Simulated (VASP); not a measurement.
Runs of VASP 6.6.1 on SrTiO3. The structure is that of space group Pm-3m (No. 221), or close to it. The cells are those of the table. 

```csv
task,cell,cutoff (eV),gap on the mesh (eV),pressure (GPa)
single point,"a = 3.931 Å, 5 atoms",600,1.77,(a)
electric field gradients,"a = 3.905 Å, 5 atoms",520,1.80,(b)
relaxation of cell and atoms,"relaxed from a = 3.905 Å, 5 atoms",600,1.81,0.0
single point,"a = 3.891 Å, 5 atoms",600,1.82,0.5
```

Alike in all rows: level PBEsol; potentials or basis VASP PAW PBE potentials, release 64 (Sr_sv, Ti_sv, O); no spin polarisation; k mesh 6 × 6 × 6; smearing fermi-dirac 0.02 eV.

Q: Estimate the missing entries.

A: (a) -4.9; (b) -1.3.

Caveats: the PAW data sets were made with another functional, which shifts forces and pressure a little; the cell stands under tension (at least some runs).

A k mesh can miss the band edges, and the runs leave out spin-orbit coupling on Sr.

Timing: 4 timed runs behind this (inputs of 5 atoms) took 24 to 78 s of wall time each, on one MPI rank of Intel Xeon (Emerald Rapids) or Intel Xeon 8481C. The hosts were shared with other jobs.
